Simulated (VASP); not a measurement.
Set up this calculation in VASP 6.6.1, as the native input.

```yaml
Task: single point
Functional: PBEsol
Potentials_or_basis: VASP PAW PBE potentials, release 64 (Ti_sv)
Cutoff: 550 eV
k_mesh: 12 × 12 × 14
Occupations: gaussian, width 0.15 eV
Spin: no spin polarisation
Dipole_correction: no
Second_try: not_converged
Further_INCAR_settings: ALGO = All; EDIFF = 1e-06; NBANDS = 25
```

The structure of Ti lies in POSCAR:

```
Ti
1.0
    4.4066000000      0.0000000000      0.0000000000
   -2.2033000000      3.8162275443      0.0000000000
    0.0000000000      0.0000000000      2.6640000000
Ti
3
Direct
    0.0000000000      0.0000000000      0.0000000000
    0.3333333333      0.6666666667      0.5000000000
    0.6666666667      0.3333333333      0.5000000000
```

This isn't the form of Ti at room conditions, which is hcp.

These files were run (other wordings do the same):

INCAR

```
PREC = Accurate
ENCUT = 550
EDIFF = 1E-6
ISMEAR = 0
SIGMA = 0.15
LREAL = False
LASPH = True
NELM = 300
ALGO = All
ISIF = 2
LWAVE = False
LCHARG = False
GGA = PS
NBANDS = 25
GGA_COMPAT = False
ISEARCH = 1
KPAR = 4
```

KPOINTS

```
Automatic mesh
0
Gamma
  12 12 14
```

Potentials or basis: VASP PAW PBE potentials, release 64 (Ti_sv).

Launch:

```bash
$ cat potpaw_PBE.64/Ti_sv/POTCAR > POTCAR
$ mpirun -np 4 vasp_std > vasp.out
```

Results of the run:

```yaml
Pressure: 13.7 GPa
Band_gap_on_the_k_mesh: zero (bands 18 and 19 overlap by 0.29 eV)
```

Caveat: the stress differs along the axes, from 11 to 18 GPa; the PAW data sets were made with another functional, which shifts forces and pressure a little.

It took 2.1 min on 4 MPI ranks on AMD EPYC 7R43 64-Core Processor (Zen 3) (shared host), peak memory 0.39 GiB a rank.
